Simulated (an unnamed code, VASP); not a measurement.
**Two plane-wave programs on TaTeS**

```
CELL_PARAMETERS angstrom
3.62534 0.00000 0.00000
-1.81267 3.13964 0.00000
0.00000 0.00000 32.00000
ATOMIC_POSITIONS crystal
Ta 0.00000 0.00000 0.50568
S 0.33333 0.66667 0.54841
Te 0.33333 0.66667 0.44591
```

Change from the starting cell: biaxial strain +0.040, atoms relaxed.

Alike in both runs: functional PBE; dispersion D3(BJ); k mesh 15 × 15 × 1; occupations gaussian, width 0.1 eV; no spin polarisation.

The unnamed code relaxed the structure, and its values are those at the end. VASP's run is a single point on that final structure, the one shown.

|  | VASP | unnamed code |
| --- | --- | --- |
| version | VASP 6.6.1 | unnamed code |
| potentials or method | VASP PAW PBE potentials, release 64 (Ta_pv, S, Te) | scalar-relativistic, plane waves, PAW |
| plane-wave cutoff (eV) | 400 | 420 |
| valence electrons in the cell | 23 | 35 |

```csv
,VASP,unnamed code,unnamed code less VASP
gap on the k mesh at the Fermi level (eV),none,none,-
rms of the force components (eV/Å),0.008,0.002,-0.0057
```

A gap of «none» marks a metal or a gap that the smearing closes. VASP's potentials hold 23 valence electrons a cell and the unnamed code's 35, so a difference there can come from the potentials and not from the codes. The unnamed code's warnings: stress scf threshold loose.

Neither program's run includes spin-orbit coupling.
